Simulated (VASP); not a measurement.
AlP: single point with PBE+D3(BJ)

The system is AlP, a slab with vacuum.

```xyz
4
Lattice="3.9263 0.0000 0.0000 -1.9632 3.4003 0.0000 0.0000 0.0000 17.5175" Properties=species:S:1:pos:R:3 pbc="T T T"
Al    0.0000    2.2669    5.1133
Al    0.9816    3.9670    7.2476
P     1.9632    1.1334    4.5000
P    -0.9816    5.1004    7.8609
```

This cell differs from its parent crystal: layers slid over each other, then relaxed in part.

```yaml
Program: VASP 6.6.1
Task: single point
Functional: PBE
Dispersion: D3(BJ)
Potentials_or_basis: VASP PAW PBE potentials, release 64 (Al, P)
Cutoff: 400 eV
k_mesh: 9 × 9 × 1
Occupations: gaussian, width 0.05 eV
Spin: no spin polarisation
```

```
Largest force              : 0.962 eV/Å
Band gap on the k mesh     : 0.88 eV (least direct gap 1.48 eV)
Dispersion energy per atom : -0.211 eV
```

Forces on the atoms (eV/Å):
```
Al   0.385 -0.222  0.007
Al  -0.385  0.222 -0.007
P    0.833 -0.481  0.002
P   -0.833  0.481 -0.002
```

Levels at points of the mesh, in eV from the valence-band top:
```csv
k point,band 6,band 7,band 8,band 9,band 10,band 11
"(0.00, 0.00, 0.00)",-1.09,-1.02,-0.50,2.00,2.49,3.42
```

Run time: 3.4 min on 1 thread of Intel Xeon 8259CL, with other jobs on the host, peak memory 0.31 GiB.

Caveat: the cell differs from its parent crystal (layers slid over each other, then relaxed in part).
